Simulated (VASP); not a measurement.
Here is a VASP 6.6.1 calculation.

Contents of POSCAR:

```
SiC
1.0
    0.0000000000      2.1781086303      2.1781086303
    2.1781086303      0.0000000000      2.1781086303
    2.1781086303      2.1781086303      0.0000000000
C Si
1 1
Direct
    0.7500000000      0.7500000000      0.7500000000
    0.5000000000      0.5000000000      0.5000000000
```

INCAR.step1

```
SYSTEM = SiC
ALGO = Normal ; EDIFF = 1E-5
ENCUT = 660 ; GGA = PE
GGA_COMPAT = .FALSE. ; ISMEAR = 0
LASPH = .TRUE. ; LCHARG = .FALSE.
LREAL = .FALSE. ; LWAVE = .TRUE.
NBANDS = 11 ; NELM = 120
PREC = Accurate ; SIGMA = 0.02
```

INCAR.step2

```
SYSTEM = SiC
ALGO = Normal ; EDIFF = 1E-6
ENCUT = 660 ; GGA_COMPAT = .FALSE.
ISIF = 2 ; ISMEAR = 0
ISTART = 1 ; LASPH = .TRUE.
LCHARG = .FALSE. ; LMIXTAU = .TRUE.
LREAL = .FALSE. ; LWAVE = .FALSE.
METAGGA = R2SCAN ; NBANDS = 11
NELM = 120 ; PREC = Accurate
SIGMA = 0.02
```

Contents of KPOINTS:

```
k-points
0
G
  10 10 10
  0 0 0
```

Potentials or basis: VASP PAW PBE potentials, release 64 (C, Si).

Launch:

```sh
$ cat potpaw_PBE.64/C/POTCAR potpaw_PBE.64/Si/POTCAR > POTCAR
$ cp INCAR.step1 INCAR
$ mpirun -np 1 vasp_std > vasp.out
$ cp INCAR.step2 INCAR
$ mpirun -np 1 vasp_std > vasp.out
```

Task: Estimate the pressure.

Result: -0.4 GPa.

Task: Estimate the band gap on the k mesh.

Result: 1.73 eV (least direct gap 5.06 eV).

Caveat: the PAW data sets were made with another functional, which shifts forces and pressure a little. A k mesh can miss the band edges.

The r2SCAN single point behind this (2 atoms in its input) took 70 s of wall time on one MPI rank of Intel Xeon 8481C. The host was shared, so the time is rough.
